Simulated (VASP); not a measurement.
Write the native input for VASP 6.6.1 that does the following.

```yaml
Task: single point
Functional: LDA
Potentials_or_basis: VASP PAW LDA potentials, release 64 (Zn, Cu)
Cutoff: 520 eV
k_mesh: 9 × 8 × 3
Occupations: methfessel-paxton, width 0.1 eV
Spin: no spin polarisation
Dipole_correction: no
Further_INCAR_settings: ALGO = Normal; EDIFF = 1e-07; NBANDS = 24
```

The structure of ZnCu2 lies in POSCAR:

```
ZnCu2
1.0
    2.6320600000     -0.0193700000      0.0619800000
   -1.3328100000      2.3097100000     -0.0212900000
    0.1509500000      0.0272700000      6.5212800000
Zn Cu
1 2
Direct
    0.9553100000      0.9979800000      0.0302200000
    0.3675951614      0.7277178668      0.6759413862
    0.6582300000      0.3259900000      0.3368000000
```

One way to write it, as run:

INCAR

```
PREC = Accurate
ENCUT = 520
EDIFF = 1E-7
ISMEAR = 1
SIGMA = 0.1
LREAL = F
LASPH = T
NELM = 100
ALGO = Normal
ISIF = 2
LWAVE = F
LCHARG = F
GGA = CA
NBANDS = 24
```

KPOINTS

```
Automatic mesh
0
Gamma
  9 8 3
```

Potentials or basis: VASP PAW LDA potentials, release 64 (Zn, Cu).

Launch:

```sh
$ cat potpaw_LDA.64/Zn/POTCAR potpaw_LDA.64/Cu/POTCAR > POTCAR
$ mpirun -np 1 vasp_std > vasp.out
```

Results of the run:

```
Pressure               : -13.2 GPa
Largest force          : 0.881 eV/Å
Band gap on the k mesh : zero (bands 17 and 18 overlap by 3.88 eV)
```

Caveat: the cell stands under tension.

Wall time 3 min on 1 thread of Intel Xeon 8259CL, with other jobs on the host, peak memory 0.21 GiB.
